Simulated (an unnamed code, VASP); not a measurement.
# Two plane-wave programs on ZnGe2P6

```
CELL_PARAMETERS angstrom
3.61860 2.08920 3.26910
-3.61860 2.08920 3.26910
0.00000 -4.17839 3.26910
ATOMIC_POSITIONS crystal
Ge 0.26169 0.26169 0.26169
Ge 0.73831 0.73831 0.73831
P 0.78263 0.25953 0.78263
P 0.78263 0.78263 0.25953
P 0.25953 0.78263 0.78263
P 0.21737 0.74047 0.21737
P 0.74047 0.21737 0.21737
P 0.21737 0.21737 0.74047
Zn 0.50000 0.50000 0.50000
```

Alike in both runs: task relaxation of cell and atoms; functional PBE; dispersion D3(BJ); k mesh 6 × 6 × 6; occupations gaussian, width 0.1 eV; no spin polarisation.

|  | VASP | unnamed code |
| --- | --- | --- |
| version | VASP 6.6.1 | unnamed code |
| potentials or method | VASP PAW PBE potentials, release 64 (Ge_d, P, Zn) | scalar-relativistic, plane waves, PAW |
| plane-wave cutoff (eV) | 600 | 420 |
| valence electrons in the cell | 70 | 70 |

```csv
,VASP,unnamed code,unnamed code less VASP
"gap on the k mesh at the Fermi level, each at its own relaxed structure (eV)",none,none,-
relaxed volume (Å³/atom),17.82,17.99,+0.165
relaxed length of the cell vector where the two differ most in proportion (Å),5.558,5.596,+0.0375
```

A gap of «none» marks a metal or a gap that the smearing closes.

How long it took:

|  | VASP | unnamed code |
| --- | --- | --- |
| wall time | not given | 151 s |
| run on | 1 core | 2 threads |
| processor | Intel Xeon Platinum 8375C (Ice Lake) | Arm Neoverse V1 |
| launch command | `mpirun -np 1 vasp_std > vasp.out` | `dft run input.yaml --threads 2 --pin off --max-ram 5120MiB --backend cpu --events-out ev --progress --plain --runs-dir out` |

Each time is that of a single run on a host shared with other jobs, which can slow it. The unnamed code's time covers its whole relaxation, of 14 steps. The unnamed code was a development build.
